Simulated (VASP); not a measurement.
Runs of VASP 6.6.1 on Mn. The structure is that of space group Fd-3m (No. 227), or close to it. The cells are those of the table. This isn't the form of Mn at room conditions, which is a 58-atom cubic cell.

```tsv
cell	k mesh	gap on the mesh (eV)	pressure (GPa)
a = 3.502 Å, angles 60.0°, 2 atoms	38 × 38 × 38	none	0.5
a = 3.454 Å, angles 60.0°, 2 atoms	19 × 19 × 19	none	7.1
a = 3.502 Å, angles 60.0°, 2 atoms	19 × 19 × 19	none	0.5
a = 3.525 Å, angles 60.0°, 2 atoms	19 × 19 × 19	none	-2.3
a = 3.478 Å, angles 60.0°, 2 atoms	19 × 19 × 19	none	(a)
a = 3.430 Å, angles 60.0°, 2 atoms	19 × 19 × 19	none	11.0
```

Alike in all rows: task single point; level PBE; potentials or basis VASP PAW PBE potentials, release 64 (Mn_pv); no spin polarisation; cutoff (eV) 520; smearing fermi-dirac 0.0612256 eV.

**Question.** Estimate the missing entries.

**Answer.** (a) 3.6.

Caveats: the run has no spin polarisation; the cell stands under pressure (at least some runs).

A gap of «none» marks levels without a gap at the run's occupations.

Run times: 6 timed runs behind this (PBE single point; inputs of 2 atoms) took 45 s to 9.4 min of wall time each (median 46 s), on one MPI rank of AMD EPYC 9R14 (Zen 4) or Intel Xeon 6975P-C (Granite Rapids). Launch command: `mpirun -np 1 vasp_std > vasp.out`. The hosts were shared, so the times are rough.
